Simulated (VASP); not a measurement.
SrTe, 2 atoms in the cell. Symmetry: F-43m, No. 216, cubic system. The conventional cell has a = 7.077 Å, b = 7.077 Å, c = 7.077 Å, α = 90.00°, β = 90.00°, γ = 90.00°. Within 4.0 Å of Sr (site symmetry -43m) lie 4 Te at 3.06 Å. Te (site symmetry -43m) has 4 Sr at 3.06 Å within 4.0 Å.  This cell differs from its parent crystal: strain -5.0%.

* Program: VASP 6.6.1
* Task: single point
* Functional: r2SCAN
* Potentials or basis: VASP PAW PBE potentials, release 64 (Sr_sv, Te)
* Cutoff: 550 eV
* k mesh: 6 × 6 × 6
* Occupations: gaussian, width 0.01 eV
* Spin: no spin polarisation
* Dipole correction: no
* Further INCAR settings: ALGO = Normal; EDIFF = 1e-06; NBANDS = 15

Potentials or basis: VASP PAW PBE potentials, release 64 (Sr_sv, Te).

Run with:

```sh
$ cat potpaw_PBE.64/Sr_sv/POTCAR potpaw_PBE.64/Te/POTCAR > POTCAR
$ cp INCAR.step1 INCAR
$ mpirun -np 1 vasp_std > vasp.out
$ cp INCAR.step2 INCAR
$ mpirun -np 1 vasp_std > vasp.out
```

Hardware: 1 thread of Intel(R) Xeon(R) Platinum 8559C (Emerald Rapids), on a shared host.

Estimate the wall time of this run.

Wall time 120 s on 1 thread of Intel(R) Xeon(R) Platinum 8559C (Emerald Rapids), with other jobs on the host, peak memory 0.26 GiB. Counts: k points 16.
